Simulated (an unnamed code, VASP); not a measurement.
**One calculation of WC, two programs**

```
CELL_PARAMETERS angstrom
0.00000 2.17269 2.17269
2.17269 0.00000 2.17269
2.17269 2.17269 0.00000
ATOMIC_POSITIONS crystal
W 0.05178 0.94822 0.94822
C 0.50000 0.50000 0.50000
```

Alike in both runs: task single point; functional PBEsol; k mesh 24 × 24 × 24; occupations gaussian, width 0.15 eV; no spin polarisation.

|  | VASP | unnamed code |
| --- | --- | --- |
| version | VASP 6.6.1 | unnamed code |
| potentials or method | VASP PAW PBE potentials, release 64 (W_sv, C_h) | scalar-relativistic, plane waves, PAW |
| plane-wave cutoff (eV) | 1300 | 420 |
| valence electrons in the cell | 18 | 18 |

The unnamed code gave:

```
gap on the k mesh at the Fermi level (eV)                     : none
pressure (GPa)                                                : 9.1
traceless stress, the component that is largest in VASP (GPa) : 19.92
rms of the force components (eV/Å)                            : 1.327
```

Problem. Which values does VASP return?

Solution. gap on the k mesh at the Fermi level (eV): none; pressure (GPa): 10.3; traceless stress, the component that is largest in VASP (GPa): 20.02; rms of the force components (eV/Å): 1.343.

VASP's potentials were made for PBE, not for PBEsol. Atom by atom the forces differ by 0.016 eV/Å (rms over components). A gap of «none» marks a metal or a gap that the smearing closes.

Neither program's run includes spin-orbit coupling.

How long it took:

|  | VASP | unnamed code |
| --- | --- | --- |
| wall time | not given | 16 s |
| run on | 1 core | 2 threads |
| processor | Intel Xeon 6975P-C (Granite Rapids) | Arm Neoverse V2 |
| launch command | `mpirun -np 1 vasp_std > vasp.out` | `dft run input.yaml --threads 2 --pin off --max-ram 5120MiB --backend cpu --events-out ev --progress --plain --runs-dir out` |

Each run was timed once on a shared host, so it is rough. A time includes anything else that the run computed. The unnamed code was a development build. These times show the scale of the cost.
